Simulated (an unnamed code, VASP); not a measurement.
**Ta2AlN3 in VASP and in the unnamed code**

```
CELL_PARAMETERS angstrom
5.48333 0.00000 0.00000
-2.74167 4.74871 0.00000
0.00000 0.00000 3.07198
ATOMIC_POSITIONS crystal
Ta 0.33333 0.66667 0.50000
Ta 0.00000 0.00000 0.00000
Al 0.66667 0.33333 0.50000
N 0.39285 0.00000 0.00000
N 0.60715 0.60715 0.00000
N 0.00000 0.39285 0.00000
```

Alike in both runs: task relaxation of cell and atoms; functional PBE; k mesh 6 × 6 × 6; occupations gaussian, width 0.1 eV; no spin polarisation.

```csv
,VASP,unnamed code
version,VASP 6.6.1,unnamed code
potentials or method,"VASP PAW PBE potentials, release 64 (Ta_pv, Al, N), cutoff 600 eV","scalar-relativistic, plane waves, PAW"
valence electrons in the cell,40,44
```

|  | VASP | unnamed code | unnamed code less VASP |
| --- | --- | --- | --- |
| gap on the k mesh at the Fermi level, each at its own relaxed structure (eV) | none | none | - |
| relaxed volume (Å³/atom) | 11.00 | 11.00 | -0.006 |
| relaxed cell length with the largest relative difference (Å) | 5.176 | 5.174 | -0.0017 |

A gap of «none» marks a metal or a gap that the smearing closes. VASP's potentials hold 40 valence electrons a cell and the unnamed code's 44, so a difference there can come from the potentials and not from the codes.

Neither program's run includes spin-orbit coupling. Noted on VASP's run: the volume moved by over 15 %.

Cost of the runs:

- unnamed code: 166 s of wall time on 1 thread of an Intel Xeon at 2.5 GHz (Skylake/Cascade Lake), started by `dft run input.yaml --threads 1 --pin off --max-ram 2560MiB --backend cpu --events-out ev --progress --plain --runs-dir out`.

Each time is that of a single run on a host shared with other jobs, which can slow it. The unnamed code's time covers its whole relaxation, of 8 steps. The unnamed code was a development build. These times show the scale of the cost.
